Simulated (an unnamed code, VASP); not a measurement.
C in VASP and in the unnamed code

The input INCAR:

```
PREC     = Accurate       # precision mode
ENCUT    = 520            # plane-wave cutoff, eV
EDIFF    = 1E-7           # SCF threshold, eV
ISMEAR   = 0              # smearing method
SIGMA    = 0.05           # smearing width, eV
LREAL    = F              # projectors in reciprocal space
LASPH    = T              # aspherical terms in the spheres
NELM     = 100            # most SCF steps
ALGO     = Normal         # electronic algorithm
ISIF     = 2              # what is computed and relaxed
LWAVE    = F              # write WAVECAR
LCHARG   = F              # write CHGCAR
NBANDS   = 26             # bands
```

Contents of KPOINTS:

```
regular mesh
0
Gamma
  12 12 4
```

The input POSCAR:

```
C
1.0
    2.5767618147      0.0000000000      0.0000000000
   -1.2883809073      2.2315411910      0.0000000000
    0.0000000000      0.0000000000      7.6392674604
C
8
Direct
    0.0000000000      0.0000000000      0.0900147857
    0.0000000000      0.0000000000      0.5900147857
    0.0000000000      0.0000000000      0.4099852143
    0.0000000000      0.0000000000      0.9099852143
    0.3333333333      0.6666666667      0.1578160184
    0.6666666667      0.3333333333      0.6578160184
    0.3333333333      0.6666666667      0.3421839816
    0.6666666667      0.3333333333      0.8421839816
```

Input for the unnamed code:

```yaml
crystal:
  lattice:
    - [2.5767618147, 0.0, 0.0]
    - [-1.2883809073, 2.231541191, 0.0]
    - [0.0, 0.0, 7.6392674604]
  atoms:
    - { symbol: C, position: [0.0, 0.0, 0.0900147857] }
    - { symbol: C, position: [0.0, 0.0, 0.5900147857] }
    - { symbol: C, position: [0.0, 0.0, 0.4099852143] }
    - { symbol: C, position: [0.0, 0.0, 0.9099852143] }
    - { symbol: C, position: [0.3333333333, 0.6666666667, 0.1578160184] }
    - { symbol: C, position: [0.6666666667, 0.3333333333, 0.6578160184] }
    - { symbol: C, position: [0.3333333333, 0.6666666667, 0.3421839816] }
    - { symbol: C, position: [0.6666666667, 0.3333333333, 0.8421839816] }
basis:
  ecutwfc: 520.0
kpoints:
  mp_grid: { grid: [12, 12, 4] }
hamiltonian:
  xc: lda
  pseudopotentials: { kind: paw, paw: { folder: soft_1 } }
scf:
  occupations: { method: gaussian, width: 0.05 }
output:
  forces: true
  stress: true
  eigenvalues: true
  write_density: true
  write_potential: true
  elf: true
  volumetric_format: npy
```

Change from the starting cell: mode 21 frozen in at -0.024 Å, strain +e along z and -e/2 along x and y -0.0700.

Alike in both runs: task single point; functional LDA; k mesh 12 × 12 × 4; occupations gaussian, width 0.05 eV; no spin polarisation.

```csv
,VASP,unnamed code
version,VASP 6.6.1,unnamed code
potentials or method,"VASP PAW LDA potentials, release 64 (C), cutoff 520 eV","scalar-relativistic, plane waves, PAW"
valence electrons in the cell,32,32
```

The unnamed code gave:

- gap on the k mesh at the Fermi level (eV): 2.78
- least direct gap on the mesh (eV): 3.29
- pressure (GPa): 14.5
- traceless stress, the component that is largest in VASP (GPa): 111.35
- rms of the force components (eV/Å): 1.961

Q: What did VASP give for the same quantities?

A: gap on the k mesh at the Fermi level (eV): 2.77; least direct gap on the mesh (eV): 3.28; pressure (GPa): 16.2; traceless stress, the component that is largest in VASP (GPa): 111.87; rms of the force components (eV/Å): 1.980.

LDA's correlation is that of Perdew and Zunger in VASP and of Perdew and Wang (1992) in the unnamed code. Atom by atom the forces differ by 0.019 eV/Å (rms over components).

Time and hardware:

- unnamed code: 6.6 s of wall time on 2 threads of an Arm Neoverse N1, started by `dft run input.yaml --threads 2 --pin off --max-ram 4096MiB --backend cpu --events-out ev --progress --plain --runs-dir out`.

Each run was timed once on a host shared with other jobs, which can slow it. A run may also have computed things that aren't shown. The unnamed code was a development build.
